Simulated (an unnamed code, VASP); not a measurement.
**One calculation of AlFe3, two programs**

Contents of POSCAR:

```
AlFe3
1.0
    0.0000000000      2.8510591964      2.8510591964
    2.8510591964      0.0000000000      2.8510591964
    2.8510591964      2.8510591964      0.0000000000
Al Fe
1 3
Direct
    0.0000000000      0.0000000000      0.0000000000
    0.5000000000      0.5000000000      0.5000000000
    0.2500000000      0.2500000000      0.2500000000
    0.7500000000      0.7500000000      0.7500000000
```

Contents of INCAR.step1:

```
SYSTEM = AlFe3
ALGO = Normal
EDIFF = 1E-4
ENCUT = 520
GGA = PE
ISMEAR = 0
ISPIN = 2
LASPH = .TRUE.
LCHARG = .FALSE.
LMAXMIX = 4
LREAL = .FALSE.
LWAVE = .TRUE.
MAGMOM = 0 2.87 2.84 2.84
NBANDS = 26
NELM = 150
PREC = Accurate
SIGMA = 0.05
```

Contents of INCAR.step2:

```
SYSTEM = AlFe3
ALGO = Normal
EDIFF = 1E-6
ENCUT = 520
ISIF = 2
ISMEAR = 0
ISPIN = 2
ISTART = 1
LASPH = .TRUE.
LCHARG = .TRUE.
LELF = .TRUE.
LMAXMIX = 4
LMIXTAU = .TRUE.
LORBIT = 11
LREAL = .FALSE.
LVHAR = .TRUE.
LWAVE = .FALSE.
MAGMOM = 0 2.87 2.84 2.84
METAGGA = R2SCAN
NBANDS = 26
NELM = 150
PREC = Accurate
SIGMA = 0.05
```

The input KPOINTS:

```
k-points
0
G
  12 12 12
  0 0 0
```

Input for the unnamed code:

```yaml
crystal:
  lattice:
    - [0.0, 2.8510591964, 2.8510591964]
    - [2.8510591964, 0.0, 2.8510591964]
    - [2.8510591964, 2.8510591964, 0.0]
  atoms:
    - { symbol: Al, position: [0.0, 0.0, 0.0] }
    - { symbol: Fe, position: [0.5, 0.5, 0.5], spin: 2.87 }
    - { symbol: Fe, position: [0.25, 0.25, 0.25], spin: 2.84 }
    - { symbol: Fe, position: [0.75, 0.75, 0.75], spin: 2.84 }
basis:
  ecutwfc: 500
  ecutrho_ratio: 4
kpoints:
  mp_grid: { grid: [12, 12, 12] }
hamiltonian:
  xc: r2scan
scf:
  occupations: { method: gaussian, width: 0.05 }
output:
  forces: true
  stress: true
  eigenvalues: true
  populations: true
magnetization:
  spin_polarized: true
```

Alike in both runs: task single point; functional r2SCAN; k mesh 12 × 12 × 12; occupations gaussian, width 0.05 eV; collinear spin.

|  | VASP | unnamed code |
| --- | --- | --- |
| version | VASP 6.6.1 | unnamed code |
| potentials or method | VASP PAW PBE potentials, release 64 (Al, Fe) | scalar-relativistic, plane waves, PAW |
| plane-wave cutoff (eV) | 520 | 500 |
| valence electrons in the cell | 27 | 51 |

|  | VASP | unnamed code | unnamed code less VASP |
| --- | --- | --- | --- |
| gap on the k mesh at the Fermi level (eV) | none | none | - |
| pressure (GPa) | 6.1 | 6.5 | +0.36 |
| net moment per atom (μB) | 1.77 | 1.77 | +0.002 |
| size of the moment on the site where the two differ most (μB) | 2.52 | 2.57 | +0.056 |

VASP's potentials were made for PBE, not for r2SCAN. Site moments also hang on the region over which each program counts them. A gap of «none» marks a metal or a gap that the smearing closes. With one functional, cell and mesh, what is left measures potentials, basis and numerics. VASP's potentials hold 27 valence electrons a cell and the unnamed code's 51, so a difference there can come from the potentials and not from the codes. The unnamed code's warnings: stability check not made.

Time and hardware:

|  | unnamed code | VASP |
| --- | --- | --- |
| wall time | 38 s | not given |
| run on | 4 threads | 1 core |
| processor | Intel Xeon at 2.5 GHz (Skylake/Cascade Lake) | virtual AMD Turin |
| launch command | `dft run input.yaml --threads 4 --pin off --max-ram 10240MiB --backend cpu --events-out ev --progress --plain --runs-dir out` | `mpirun -np 1 vasp_std > vasp.out` |

Each run was timed once on a host shared with other jobs, which can slow it. A run may also have computed things that aren't shown. The unnamed code was a development build. These times show the scale of the cost.
